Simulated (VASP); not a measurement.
A run of VASP 6.6.1:

Contents of INCAR:

```
SYSTEM = Ag
PREC = Accurate
ENCUT = 500
EDIFF = 1E-7
ISMEAR = -1
SIGMA = 0.1
LREAL = .FALSE.
LASPH = .TRUE.
NELM = 120
ALGO = Normal
ISIF = 3
LWAVE = .FALSE.
LCHARG = .FALSE.
GGA = RE
IBRION = 2
NSW = 80
EDIFFG = -0.01
GGA_COMPAT = .FALSE.
NELMIN = 4
```

Contents of KPOINTS:

```
regular mesh
0
G
  12 12 12
  0 0 0
```

POSCAR

```
Ag
1.0
    2.6410353091      0.0000000000      0.0000000000
    0.0000000000      2.6410353091      0.0000000000
    0.0000000000      0.0000000000      2.6410353091
Ag
1
Direct
    0.0000000000      0.0000000000      0.0000000000
```

Potentials or basis: VASP PAW PBE potentials, release 64 (Ag).

Run with:

```sh
$ cat potpaw_PBE.64/Ag/POTCAR > POTCAR
$ mpirun -np 1 vasp_std > vasp.out
```

Hardware: 1 thread of Intel Xeon 8481C, on a shared host.

Question: Estimate the wall time of this run.

Answer: It took 19 s on 1 thread of Intel Xeon 8481C, on a shared host, peak memory 0.14 GiB. Counts: scf iterations 37, k points 84, ion steps 4.
